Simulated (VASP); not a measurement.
## Ni: single point with PBE

Ni:

```xyz
2
Lattice="-1.7699 -1.7699 -3.5397 1.7699 -1.7699 0.0000 -1.7699 -1.7699 0.0000" Properties=species:S:1:pos:R:3 pbc="T T T"
Ni    0.0000    0.0000    0.0000
Ni    0.0000   -1.7699   -1.7699
```

```
Program             : VASP 6.6.1
Task                : single point
Functional          : PBE
Potentials or basis : VASP PAW PBE potentials, release 64 (Ni)
Cutoff              : 520 eV
k mesh              : 8 × 10 × 13
Occupations         : fermi-dirac, width 0.05 eV
Spin                : no spin polarisation
```

```
Pressure               : -4.4 GPa
Band gap on the k mesh : zero (bands 10 and 11 overlap by 0.68 eV)
```

Levels at points of the mesh, in eV from the Fermi level:
```csv
k point,band 8,band 9,band 10,band 11,band 12,band 13
"(0.00, 0.00, 0.00)",-0.73,-0.03,0.16,0.16,2.60,9.37
"(0.50, 0.00, 0.00)",-0.97,-0.97,-0.97,-0.39,-0.39,19.24
"(0.00, 0.50, 0.00)",-1.17,-0.75,-0.75,1.41,1.41,11.64
"(0.50, 0.50, 0.00)",-0.10,-0.02,-0.02,-0.02,-0.02,5.94
```

Wall time 4.9 min on 1 thread of AMD EPYC 7R13, on a shared host, peak memory 0.24 GiB.

Caveat: the cell stands under tension; the run has no spin polarisation. Spin polarisation is off, so any magnetic state and its effect on volume and gap are missing.
